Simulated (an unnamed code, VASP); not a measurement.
**In2Se3: VASP beside the unnamed code**

File INCAR:

```
  PREC = Accurate
  ENCUT = 400
  EDIFF = 1E-6
  ISMEAR = 0
  SIGMA = 0.03
  LREAL = False
  LASPH = True
  NELM = 120
  ALGO = Normal
  ISIF = 2
  LWAVE = False
  LCHARG = True
  LDIPOL = True
  IDIPOL = 3
  DIPOL = 0.5 0.5 0.503
  GGA = PS
  LELF = True
  LVHAR = True
  LVACPOTAV = True
  NBANDS = 30
  GGA_COMPAT = False
  NELMDL = -8
```

Contents of KPOINTS:

```
Automatic mesh
0
Gamma
  12 12 1
```

The input POSCAR:

```
In2Se3
1.0
    4.0281443280      0.0000000000      0.0000000000
   -2.0140721640      3.4884753182      0.0000000000
    0.0000000000      0.0000000000     22.7410445717
Se In
3 2
Direct
    0.3333333333      0.6666666667      0.3517868308
    0.6666666667      0.3333333333      0.5165632806
    0.3333333333      0.6666666667      0.6482131692
    0.6666666667      0.3333333333      0.4063221770
    0.0000000000      0.0000000000      0.5905424074
```

Input for the unnamed code:

```yaml
crystal:
  lattice:
    - [4.028144328, 0.0, 0.0]
    - [-2.014072164, 3.4884753182, 0.0]
    - [0.0, 0.0, 22.7410445717]
  atoms:
    - { symbol: Se, position: [0.3333333333, 0.6666666667, 0.3517868308] }
    - { symbol: In, position: [0.6666666667, 0.3333333333, 0.406322177] }
    - { symbol: Se, position: [0.6666666667, 0.3333333333, 0.5165632806] }
    - { symbol: In, position: [0.0, 0.0, 0.5905424074] }
    - { symbol: Se, position: [0.3333333333, 0.6666666667, 0.6482131692] }
basis:
  ecutwfc: 420
kpoints:
  mp_grid: { grid: [12, 12, 1] }
hamiltonian:
  xc: pbesol
  pseudopotentials: { kind: paw, paw: { folder: soft_1 } }
scf:
  occupations: { method: gaussian, width: 0.03 }
  n_extra_bands: 7
  max_iter: 160
output:
  forces: true
  eigenvalues: true
  write_density: true
  write_potential: true
  elf: true
  volumetric_format: npy
efield:
  axis: 3
  dipole_correction: true
```

Alike in both runs: task single point; functional PBEsol; k mesh 12 × 12 × 1; occupations gaussian, width 0.03 eV; no spin polarisation.

|  | VASP | unnamed code |
| --- | --- | --- |
| version | VASP 6.6.1 | unnamed code |
| potentials or method | VASP PAW PBE potentials, release 64 (Se, In_d) | scalar-relativistic, plane waves, PAW |
| plane-wave cutoff (eV) | 400 | 420 |
| valence electrons in the cell | 44 | 74 |

The unnamed code gave:

| Item | Value |
| --- | --- |
| gap on the k mesh at the Fermi level (eV) | 0.82 |
| least direct gap on the mesh (eV) | 0.92 |
| rms of the force components (eV/Å) | 0.055 |

Q: Estimate VASP's values.

A: gap on the k mesh at the Fermi level (eV): 0.80; least direct gap on the mesh (eV): 0.90; rms of the force components (eV/Å): 0.056.

VASP's potentials were made for PBE, not for PBEsol, and the unnamed code warns of the same on its side. With one functional, cell and mesh, what is left measures potentials, basis and numerics. VASP's potentials hold 44 valence electrons a cell and the unnamed code's 74, so a difference there can come from the potentials and not from the codes. The unnamed code's warnings: xc potential rough in thin density.

Time and hardware:

|  | VASP | unnamed code |
| --- | --- | --- |
| wall time | not given | 7 s |
| run on | 1 core | 4 threads |
| processor | Intel Xeon Platinum 8259CL (Skylake/Cascade Lake) | Intel Xeon 6975P-C (Granite Rapids) |
| launch command | `mpirun -np 1 vasp_std > vasp.out` | `dft run input.yaml --threads 4 --pin off --max-ram 10240MiB --backend cpu --events-out ev --progress --plain --runs-dir out` |

Each run was timed once on a host shared with other jobs, which can slow it. A time includes anything else that the run computed. The unnamed code was a development build. These times show the scale of the cost.
